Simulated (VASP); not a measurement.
# H2C9 in VASP: relaxation of the atoms with LDA

Aim: the relaxation of the atoms of H2C9 with LDA.

Everything below comes from runs of VASP 6.6.1. Logs are shortened: lines on timing, memory, paths and dates and some standing lists are left out, and cuts for length are marked.

## Step 1: The cell of the first run

The cell holds a slab with vacuum, 22 atoms: a = 2.497 Å, b = 4.995 Å, c = 20.566 Å, α = 90.00°, β = 90.00°, γ = 90.00°.

## Step 2: Relaxation of the atoms, LDA

File INCAR:

```
SYSTEM = H2C9
  ALGO = Normal
  DIPOL = 0.5 0.5 0.359
  EDIFF = 1E-6
  EDIFFG = -0.03
  ENCUT = 520
  IBRION = 2
  IDIPOL = 3
  ISIF = 2
  ISMEAR = 0
  KPAR = 2
  LASPH = .True.
  LCHARG = .False.
  LDIPOL = .True.
  LREAL = Auto
  LWAVE = .False.
  NELM = 60
  NSW = 50
  PREC = Accurate
  SIGMA = 0.05
```

File KPOINTS:

```
k-points
0
Gamma
  10 5 1
  0 0 0
```

File POSCAR:

```
H2C9
1.0
    2.4973154970      0.0000000000      0.0000000000
    0.0000000000      4.9946309939      0.0000000000
    0.0000000000      0.0000000000     20.5658806949
C H
18 4
Selective dynamics
Direct
    0.0000000000      0.2500000000      0.2262196243  F F F
    0.0000000000      0.7500000000      0.2262196243  F F F
    0.0000000000      0.5000000000      0.2691516229  F F F
    0.0000000000      0.0000000000      0.2691516229  F F F
    0.5000000000      0.5000000000      0.3120836215  F F F
    0.5000000000      0.0000000000      0.3120836215  F F F
    0.5000000000      0.7500000000      0.3550156201  F F F
    0.5000000000      0.2500000000      0.3550156201  F F F
    0.0000000000      0.7530664638      0.3979327939  T T T
    0.0000000000      0.2469335362      0.3979327939  T T T
    0.0000000000      0.0000000000      0.4445598973  T T T
    0.0000000000      0.5000000000      0.4376153091  T T T
    0.5000000000      0.0000000000      0.4902085694  T T T
    0.5000000000      0.5000000000      0.4778767400  T T T
    0.5000000000      0.2678065096      0.5289305012  T T T
    0.5000000000      0.7321934904      0.5289305012  T T T
    0.0000000000      0.3627397278      0.5617326930  T T F
    0.0000000000      0.6372602722      0.5617326930  T T F
   -0.2843917683      0.2504266612      0.1890712551  F F F
    0.2843917683      0.2504266612      0.1890712551  F F F
    0.2843917683      0.7495733388      0.1890712551  F F F
   -0.2843917683      0.7495733388      0.1890712551  F F F
```

Potentials or basis: VASP PAW LDA potentials, release 64 (C, H).

Launch:

```console
cat potpaw_LDA.64/C/POTCAR potpaw_LDA.64/H/POTCAR > POTCAR
mpirun -np 2 vasp_std > vasp.out
```

OUTCAR:

```text
SYSTEM = H2C9
   EDIFF = 1E-6
   EDIFFG = -0.03
   ENCUT = 520
   IBRION = 2
   ISIF = 2
   ISMEAR = 0
   LASPH = .True.
   LREAL = Auto
   NELM = 60
   NSW = 50
   PREC = Accurate

 ion  position               nearest neighbor table
   1  0.000  0.250  0.226-  19 1.04  20 1.04   3 1.53   4 1.53
   2  0.000  0.750  0.226-  21 1.04  22 1.04   3 1.53   4 1.53
   3  0.000  0.500  0.269-   1 1.53   2 1.53   5 1.53   5 1.53
   4  0.000  0.000  0.269-   1 1.53   2 1.53   6 1.53   6 1.53
   5  0.500  0.500  0.312-   7 1.53   8 1.53   3 1.53   3 1.53
   6  0.500  0.000  0.312-   7 1.53   8 1.53   4 1.53   4 1.53
[... 8 lines left out ...]
  15  0.500  0.268  0.529-  17 1.50  17 1.50  13 1.56  14 1.56
  16  0.500  0.732  0.529-  18 1.50  18 1.50  13 1.56  14 1.56
  17  0.000  0.363  0.562-  18 1.37  15 1.50  15 1.50
  18  0.000  0.637  0.562-  17 1.37  16 1.50  16 1.50
  19  0.716  0.250  0.189-   1 1.04
  20  0.284  0.250  0.189-   1 1.04
  21  0.284  0.750  0.189-   2 1.04
  22  0.716  0.750  0.189-   2 1.04

  LATTYP: Found a simple orthorhombic cell.
 ALAT       =     2.4973154970
 B/A-ratio  =     2.0000000000
 C/A-ratio  =     8.2351952405

  Lattice vectors:

 A1 = (   2.4973154970,   0.0000000000,   0.0000000000)
 A2 = (   0.0000000000,   4.9946309939,   0.0000000000)
 A3 = (   0.0000000000,   0.0000000000,  20.5658806949)

Analysis of symmetry for initial positions (statically):
=====================================================================
 Subroutine PRICEL returns:
 Original cell was already a primitive cell.

 Routine SETGRP: Setting up the symmetry group for a
 simple orthorhombic supercell.

 Subroutine GETGRP returns: Found  4 space group operations
 (whereof  4 operations were pure point group operations)
 out of a pool of  8 trial point group operations.

The static configuration has the point symmetry C_2v.

Analysis of symmetry for dynamics (positions and initial velocities):
=====================================================================
 Subroutine PRICEL returns:
 Original cell was already a primitive cell.

 Routine SETGRP: Setting up the symmetry group for a
 simple orthorhombic supercell.

 Subroutine GETGRP returns: Found  4 space group operations
 (whereof  4 operations were pure point group operations)
 out of a pool of  8 trial point group operations.

The dynamic configuration has the point symmetry C_2v.

Analysis of constrained symmetry for selective dynamics:
=====================================================================
 Subroutine PRICEL returns:
 Original cell was already a primitive cell.

 Routine SETGRP: Setting up the symmetry group for a
 simple orthorhombic supercell.

 Subroutine GETGRP returns: Found  4 space group operations
 (whereof  4 operations were pure point group operations)
 out of a pool of  8 trial point group operations.

The constrained configuration has the point symmetry C_2v.

 Subroutine INISYM returns: Found  4 space group operations
 (whereof  4 operations are pure point group operations),
 and found     1 'primitive' translations

----------------------------------------------------------------------------------------

                                     Primitive cell

  volume of cell :     256.5217

  direct lattice vectors                    reciprocal lattice vectors
     2.497315497  0.000000000  0.000000000     0.400429982  0.000000000  0.000000000
     0.000000000  4.994630994  0.000000000     0.000000000  0.200214991  0.000000000
     0.000000000  0.000000000 20.565880695     0.000000000  0.000000000  0.048624225

  length of vectors
     2.497315497  4.994630994 20.565880695     0.400429982  0.200214991  0.048624225

  position of ions in fractional coordinates (direct lattice)
     0.000000000  0.250000000  0.226219624
     0.000000000  0.750000000  0.226219624
     0.000000000  0.500000000  0.269151623
     0.000000000  0.000000000  0.269151623
     0.500000000  0.500000000  0.312083622
     0.500000000  0.000000000  0.312083622
[... 14 lines left out ...]
     0.284391768  0.749573339  0.189071255
     0.715608232  0.749573339  0.189071255

  ion indices of the primitive-cell ions
   primitive index   ion index
                 1           1
                 2           2
                 3           3
                 4           4
                 5           5
                 6           6
[... 14 lines left out ...]
                21          21
                22          22

----------------------------------------------------------------------------------------

 KPOINTS: k-points

Automatic generation of k-mesh.
 Grid dimensions read from file:
 generate k-points for:   10    5    1

 Generating k-lattice:

  Cartesian coordinates                     Fractional coordinates (reciprocal lattice)
     0.040042998  0.000000000  0.000000000     0.100000000  0.000000000  0.000000000
     0.000000000  0.040042998  0.000000000     0.000000000  0.200000000  0.000000000
     0.000000000  0.000000000  0.048624225     0.000000000  0.000000000  1.000000000

  Length of vectors
     0.040042998  0.040042998  0.048624225

  Shift w.r.t. Gamma in fractional coordinates (k-lattice)
     0.000000000  0.000000000  0.000000000

 Subroutine IBZKPT returns following result:
 ===========================================

 Found     18 irreducible k-points:

 Following reciprocal coordinates:
            Coordinates               Weight
  0.000000  0.000000  0.000000      1.000000
  0.100000  0.000000  0.000000      2.000000
  0.200000  0.000000  0.000000      2.000000
  0.300000  0.000000  0.000000      2.000000
  0.400000  0.000000  0.000000      2.000000
  0.500000  0.000000  0.000000      1.000000
[... 10 lines left out ...]
  0.400000  0.400000  0.000000      4.000000
  0.500000  0.400000  0.000000      2.000000
   k-points           NKPTS =     18   k-points in BZ     NKDIM =     18   number of bands    NBANDS=     50
   number of dos      NEDOS =    301   number of ions     NIONS =     22
   total plane-waves  NPLWV = 128000
   dimension x,y,z NGX =    20 NGY =   40 NGZ =  160
   dimension x,y,z NGXF=    40 NGYF=   80 NGZF=  320
   ions per type =              18   4
   NGX,Y,Z   is equivalent  to a cutoff of  13.31, 13.31, 12.93 a.u.
   NGXF,Y,Z  is equivalent  to a cutoff of  26.63, 26.63, 25.87 a.u.
 SYSTEM =  H2C9
   PREC   = accura    normal or accurate (medium, high low for compatibility)
   ISTART =      0    job   : 0-new  1-cont  2-samecut
   ICHARG =      2    charge: 1-file 2-atom 10-const
   ISPIN  =      1    spin polarized calculation?
   LNONCOLLINEAR =      F non collinear calculations
   LSORBIT =      F    spin-orbit coupling
   LASPH  =      T    aspherical Exc in radial PAW
   ENCUT  =  520.0 eV  38.22 Ry    6.18 a.u.   4.64  9.29 38.24*2*pi/ulx,y,z
   NELM   =     60;   NELMIN=  2; NELMDL= -5     # of ELM steps
   EDIFF  = 0.1E-05   stopping-criterion for ELM
   LREAL  =      T    real-space projection
   EDIFFG = -.3E-01   stopping-criterion for IOM
   NSW    =     50    number of steps for IOM
   IBRION =      2    ionic relax: 0-MD 1-quasi-New 2-CG
   NFREE  =      1    steps in history (QN), initial steepest desc. (CG)
   ISIF   =      2    stress and relaxation
   ISYM   =      2    0-nonsym 1-usesym 2-fastsym
   POTIM  = 0.5000    time-step for ionic-motion
   TEBEG  =    0.0;   TEEND  =   0.0 temperature during run
   PSTRESS=    0.0 pullay stress
   NELECT =      76.0000    total number of electrons
   NUPDOWN=      -1.0000    fix difference up-down
   EMIN   =  10.00;   EMAX   =-10.00  energy-range for DOS
   EFERMI =   0.00;   METHOD = LEGACY
   ISMEAR =     0;   SIGMA  =   0.05  broadening in eV -4-tet -1-fermi 0-gaus
   EFERMI_NEDOS =   21; number of points for ismear=-14 and -15
   IALGO  =     38    algorithm
   IMIX   =      4    mixing-type and parameters
     AMIX     =   0.40;   BMIX     =  1.00
     AMIX_MAG =   1.60;   BMIX_MAG =  1.00
  volume/ion in A,a.u.               =      11.66        78.69
  Fermi-wavevector in a.u.,A,eV,Ry     =   1.091368  2.062387 16.205691  1.191085
  Thomas-Fermi vector in A             =   2.227612
   LORBIT       =      0    0 simple, 1 ext, 2 COOP (PROOUT), +10 PAW based schemes
   GGA     = CA    functional components
   LHFCALC =     F    Hartree Fock is set to
   AEXX    =    0.0000 exact exchange contribution
   IVDW    =     0    specifies the selected vdW correction
   LEPSILON=     F    determine dielectric tensor
   LRPA    =     F    only Hartree local field effects (RPA)
 conjugate gradient relaxation of ions
 non-spin polarized calculation
 Gauss-broadening in eV      SIGMA  =   0.05
  energy-cutoff  :      520.00
  volume of cell :      256.52
 maximum number of plane-waves:      6975
 NGX is ok and might be reduce to    20

 dipolmoment           0.000000      0.000000     -0.000137 electrons x Angstroem

--------------------------------------- Ionic step        1  -------------------------------------------

 number of electron      76.0000014 magnetization

 Free energy of the ion-electron system (eV)
  ---------------------------------------------------
  ext. energy  EPLUGINS =         0.00000000
  ---------------------------------------------------
  free energy    TOTEN  =      -188.37556507 eV

  energy without entropy =     -188.37556507  energy(sigma->0) =     -188.37556507

------------------------ aborting loop because EDIFF is reached ----------------------------------------

  FORCE on cell =-STRESS in cart. coord.  units (eV):
  Direction    XX          YY          ZZ          XY          YZ          ZX
  --------------------------------------------------------------------------------------
  -------------------------------------------------------------------------------------
  Total       35.9166536     -2.5834391     -2.7652855      0.0000000      0.0000000      0.0000000
  in kB      224.3273965    -16.1355839    -17.2713558      0.0000000      0.0000000      0.0000000
  external PRESSURE =      63.6401523 kB  Pullay stress =       0.0000000 kB
[... 99 lines left out ...]
--------------------------------------- Ionic step        3  -------------------------------------------

 number of electron      76.0000014 magnetization

 dipolmoment           0.000000      0.000000      0.264887 electrons x Angstroem

 Free energy of the ion-electron system (eV)
  ---------------------------------------------------
  ext. energy  EPLUGINS =         0.00000000
  ---------------------------------------------------
  free energy    TOTEN  =      -188.37565250 eV

  energy without entropy =     -188.37565250  energy(sigma->0) =     -188.37565250

 E-fermi :   2.3563     XC(G=0):  -6.5468

 val. band max:        2.1097738413   @ k =   0.0000   0.0000   0.0000
 cond. band min:       3.2106590669   @ k =   0.5000   0.4000   0.0000
 fundamental gap:      1.1008852257
 Fermi energy:         2.3562890789

 k-point     1 :       0.0000    0.0000    0.0000
  band No.  band energies     occupation
      1     -19.7673      2.00000
      2     -18.7962      2.00000
      3     -17.1835      2.00000
      4     -15.2315      2.00000
      5     -15.1097      2.00000
      6     -14.9874      2.00000
[... 943 lines left out ...]
     49       9.5791      0.00000
     50       9.7367      0.00000

------------------------ aborting loop because EDIFF is reached ----------------------------------------

 vacuum level on the upper side and lower side of the slab       (xc-potential included)         1.865        -1.881

  FORCE on cell =-STRESS in cart. coord.  units (eV):
  Direction    XX          YY          ZZ          XY          YZ          ZX
  --------------------------------------------------------------------------------------
  -------------------------------------------------------------------------------------
  Total       35.9066048     -2.6803468     -2.7661732      0.0000000      0.0000000      0.0000000
  in kB      224.2646340    -16.7408474    -17.2769002      0.0000000      0.0000000      0.0000000
  external PRESSURE =      63.4156288 kB  Pullay stress =       0.0000000 kB
[... 37 lines left out ...]
  FREE ENERGIE OF THE ION-ELECTRON SYSTEM (eV)
  ---------------------------------------------------
  free  energy   TOTEN  =      -188.3756525027 eV

  energy  without entropy=     -188.3756525027  energy(sigma->0) =     -188.37565250

 reached required accuracy - stopping structural energy minimisation

 vacuum level on the upper side and lower side of the slab         7.768         3.933
```

It took 5.5 min on 2 MPI ranks of Intel Xeon Platinum 8488C (Sapphire Rapids), shared host; peak memory 0.35 GiB.

Results:

```
Free energy               : -188.3757 eV
Energy gained by relaxing : 0.0 meV/atom
Ionic steps               : 3
Band gap on the k mesh    : 1.10 eV (least direct gap 1.16 eV)
```

Final structure:
```cif
data_structure
_symmetry_space_group_name_H-M 'P 1'
_symmetry_Int_Tables_number 1
_cell_length_a 2.4973
_cell_length_b 4.9946
_cell_length_c 20.5659
_cell_angle_alpha 90.000
_cell_angle_beta 90.000
_cell_angle_gamma 90.000
_cell_volume 256.52
loop_
_atom_site_label
_atom_site_type_symbol
_atom_site_fract_x
_atom_site_fract_y
_atom_site_fract_z
_atom_site_occupancy
C1 C 0.00000 0.25000 0.22622 1
C2 C 0.00000 0.75000 0.22622 1
C3 C 0.00000 0.50000 0.26915 1
C4 C 0.00000 0.00000 0.26915 1
C5 C 0.50000 0.50000 0.31208 1
C6 C 0.50000 0.00000 0.31208 1
C7 C 0.50000 0.75000 0.35502 1
C8 C 0.50000 0.25000 0.35502 1
C9 C 0.00000 0.75311 0.39793 1
C10 C 0.00000 0.24689 0.39793 1
C11 C 0.00000 0.00000 0.44456 1
C12 C 0.00000 0.50000 0.43762 1
C13 C 0.50000 0.00000 0.49022 1
C14 C 0.50000 0.50000 0.47787 1
C15 C 0.50000 0.26763 0.52893 1
C16 C 0.50000 0.73237 0.52893 1
C17 C 0.00000 0.36259 0.56173 1
C18 C 0.00000 0.63741 0.56173 1
H1 H 0.71561 0.25043 0.18907 1
H2 H 0.28439 0.25043 0.18907 1
H3 H 0.28439 0.74957 0.18907 1
H4 H 0.71561 0.74957 0.18907 1
```

Levels at points of the mesh, in eV from the valence-band top:
```csv
k point,band 36,band 37,band 38,band 39,band 40,band 41
"(0.00, 0.00, 0.00)",-0.50,-0.40,0.00,1.16,2.23,3.02
"(0.50, 0.00, 0.00)",-3.03,-2.90,-2.05,1.16,3.86,4.00
```
